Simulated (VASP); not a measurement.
Input of a VASP 6.6.1 run:

Contents of INCAR:

```
PREC = Accurate
ENCUT = 500
EDIFF = 1E-6
ISMEAR = -1
SIGMA = 0.02
LREAL = F
LASPH = T
NELM = 120
ALGO = Normal
ISIF = 2
LWAVE = F
LCHARG = F
GGA = PE
NBANDS = 23
GGA_COMPAT = F
```

File KPOINTS:

```
regular mesh
0
Gamma
  6 6 4
```

POSCAR

```
NaScSe2
1.0
    4.0046071653      0.0000000000      0.0000000000
    0.0000000000      4.0046071653      0.0000000000
    0.0000000000      0.0000000000      5.4275684665
Na Se Sc
1 2 1
Direct
    0.0000000000      0.0000000000      0.0000000000
    0.0000000000      0.0000000000      0.5000000000
    0.5000000000      0.5000000000      0.0000000000
    0.5000000000      0.5000000000      0.5000000000
```

Potentials or basis: VASP PAW PBE potentials, release 64 (Na_pv, Se, Sc_sv).

The run is started by

```console
$ cat potpaw_PBE.64/Na_pv/POTCAR potpaw_PBE.64/Se/POTCAR potpaw_PBE.64/Sc_sv/POTCAR > POTCAR
$ mpirun -np 1 vasp_std > vasp.out
```

Problem. What does it give for the pressure?

Solution. 1.1 GPa.

Problem. Estimate the band gap on the k mesh.

Solution. Zero (bands 15 and 16 overlap by 0.03 eV).

Stress tensor (GPa, compression positive):
```
0.90 0.00 0.00
0.00 0.90 0.00
0.00 0.00 1.56
```

Caveat: semilocal functionals underestimate gaps, and a narrow one can read as zero.

Time and hardware: the PBE single point behind this (4 atoms in its input) took 37 s of wall time on one MPI rank of Intel Xeon 8481C. The host was shared, so the time is rough.
